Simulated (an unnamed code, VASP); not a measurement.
## W in VASP and in the unnamed code

File INCAR:

```
SYSTEM = W
PREC = Accurate
ENCUT = 520
EDIFF = 1E-6
ISMEAR = 0
SIGMA = 0.15
LREAL = .False.
LASPH = .True.
NELM = 100
ALGO = Normal
ISIF = 2
LWAVE = .False.
LCHARG = .True.
GGA = CA
LELF = .True.
LVHAR = .True.
NBANDS = 13
```

The input KPOINTS:

```
regular mesh
0
Gamma
  20 20 20
  0 0 0
```

POSCAR

```
W
1.0
    0.0000000000      1.9864787842      1.9119858298
    1.9864787842      0.0000000000      1.9119858298
    1.9864787842      1.9864787842      0.0000000000
W
1
Direct
    0.0000000000      0.0000000000      0.0000000000
```

Input for the unnamed code:

```yaml
crystal:
  lattice:
    - [0.0, 1.9864787842, 1.9119858298]
    - [1.9864787842, 0.0, 1.9119858298]
    - [1.9864787842, 1.9864787842, 0.0]
  atoms:
    - { symbol: W, position: [0.0, 0.0, 0.0] }
basis:
  ecutwfc: 420
kpoints:
  mp_grid: { grid: [20, 20, 20] }
hamiltonian:
  xc: lda
  pseudopotentials: { kind: paw, paw: { folder: soft_1 } }
scf:
  occupations: { method: gaussian, width: 0.15 }
output:
  forces: true
  stress: true
  eigenvalues: true
  write_density: true
  write_potential: true
  elf: true
  volumetric_format: npy
```

Change from the starting cell: engineering shear strain xz +0.0000, normal strain along z -0.0375.

Alike in both runs: task single point; functional LDA; k mesh 20 × 20 × 20; occupations gaussian, width 0.15 eV; no spin polarisation.

|  | VASP | unnamed code |
| --- | --- | --- |
| version | VASP 6.6.1 | unnamed code |
| potentials or method | VASP PAW LDA potentials, release 64 (W_sv) | scalar-relativistic, plane waves, PAW |
| plane-wave cutoff (eV) | 520 | 420 |
| valence electrons in the cell | 14 | 14 |

|  | VASP | unnamed code | unnamed code less VASP |
| --- | --- | --- | --- |
| gap on the k mesh at the Fermi level (eV) | none | none | - |
| pressure (GPa) | 14.8 | 12.8 | -2.04 |
| traceless stress, the component that is largest in VASP (GPa) | -8.34 | -8.37 | -0.038 |

The unnamed code warns that its potentials were made for another functional, while VASP's fit it. LDA's correlation is that of Perdew and Zunger in VASP and of Perdew and Wang (1992) in the unnamed code. A gap of «none» marks a metal or a gap that the smearing closes.

Neither program's run includes spin-orbit coupling.

Time and hardware:

- unnamed code: 3.1 s of wall time on 1 thread of an AMD EPYC 9R45 (Zen 5), started by `dft run input.yaml --threads 1 --pin off --max-ram 2048MiB --backend cpu --events-out ev --progress --plain --runs-dir out`.

Each run was timed once on a shared host, so it is rough. A time includes anything else that the run computed. The unnamed code was a development build. These times show the scale of the cost.
